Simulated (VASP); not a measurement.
**BP: single point with PBE**

BP, a slab with vacuum:

```
B P
1.0
     3.27740    0.00000    0.00000
    -1.63870    2.83831    0.00000
     0.00000    0.00000   21.72000
B P
1 1
Cartesian
  0.0000 1.8922 14.4684
  0.0000 0.0000 14.4646
```

```yaml
Program: VASP 6.6.1
Task: single point
Functional: PBE
Potentials_or_basis: VASP PAW PBE potentials, release 64 (B, P)
Cutoff: 420 eV
k_mesh: 12 × 12 × 1
Occupations: gaussian, width 0.04 eV
Spin: no spin polarisation
```

- Largest force: 0.011 eV/Å
- Band gap on the k mesh: 0.96 eV

Forces in eV/Å, atoms in the order of the input:
```
B    0.000  0.000 -0.011
P    0.000  0.000  0.011
```

Levels at points of the mesh, in eV from the valence-band top:
| k point | band 1 | band 2 | band 3 | band 4 | band 5 | band 6 | band 7 | band 8 |
| --- | --- | --- | --- | --- | --- | --- | --- | --- |
| (0.00, 0.00, 0.00) | -13.35 | -3.88 | -1.66 | -1.66 | 3.88 | 4.52 | 4.52 | 4.93 |
| (0.50, 0.00, 0.00) | -10.74 | -8.08 | -3.55 | -0.97 | 1.52 | 2.67 | 7.80 | 8.72 |

Wall time 56 s on 1 thread of Intel Xeon 8481C, on a shared host, peak memory 0.27 GiB.
